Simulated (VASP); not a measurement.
Set up this calculation in VASP 6.6.1, as the native input.

| Property | Result |
| --- | --- |
| Task | relaxation of shape and atoms at fixed volume |
| Functional | PBE |
| Potentials or basis | VASP PAW PBE potentials, release 64 (Cm, As) |
| Cutoff | 500 eV |
| k mesh | 6 × 6 × 6 |
| Occupations | gaussian, width 0.05 eV |
| Spin | collinear spin |
| Starting moments | [7.53, -0.15] μB |
| Hubbard terms | Cm f U = 4.0 eV |
| Dipole correction | no |
| Further INCAR settings | ALGO = Normal; EDIFF = 1e-07; IBRION = 2; EDIFFG = -0.04; NSW = 60; ISIF = 4 |

The structure of CmAs lies in POSCAR:

```
CmAs
1.0
    2.1035246420      1.2144705183      3.4763299554
   -2.1035246420      1.2144705183      3.4763299554
    0.0000000000     -2.4289410366      3.4763299554
Cm As
1 1
Direct
    0.5000000000      0.5000000000      0.5000000000
    0.0000000000      0.0000000000      0.0000000000
```

One way to write it, as run:

INCAR

```
SYSTEM = CmAs
ALGO = Normal
EDIFF = 1E-7
EDIFFG = -0.04
ENCUT = 500
GGA = PE
GGA_COMPAT = .False.
IBRION = 2
ISIF = 4
ISMEAR = 0
ISPIN = 2
LASPH = .True.
LCHARG = .False.
LDAU = .True.
LDAUJ = 0 0
LDAUL = 3 -1
LDAUPRINT = 1
LDAUTYPE = 2
LDAUU = 4 0
LMAXMIX = 6
LORBIT = 11
LREAL = .False.
LWAVE = .False.
MAGMOM = 7.53 -0.15
NELM = 200
NELMIN = 4
NSW = 60
PREC = Accurate
SIGMA = 0.05
```

KPOINTS

```
k-points
0
Gamma
  6 6 6
  0 0 0
```

Potentials or basis: VASP PAW PBE potentials, release 64 (Cm, As).

Command:

```bash
$ cat potpaw_PBE.64/Cm/POTCAR potpaw_PBE.64/As/POTCAR > POTCAR
$ mpirun -np 1 vasp_std > vasp.out
```

It gave:

| Quantity | Value |
| --- | --- |
| Energy gained by relaxing | 0.4 meV/atom |
| Ionic steps | 3 |
| Pressure after relaxing | 0.0 GPa |
| Band gap on the k mesh | zero (filled and empty bands overlap) |
| Net moment | 7.00 μB per cell |
| Site moments | Cm +6.89; As -0.11 μB |
| Valence electrons inside the program's atomic spheres | Cm 16.09; As 2.86 |

Caveat: the magnetic or orbital state may not be the lowest; spin-orbit coupling is left out, which moves the levels of the heavy elements; the U is typed as a test and isn't derived for this compound.

It took 6.1 min on 1 thread of Intel Xeon 8259CL, with other jobs on the host, peak memory 0.26 GiB.
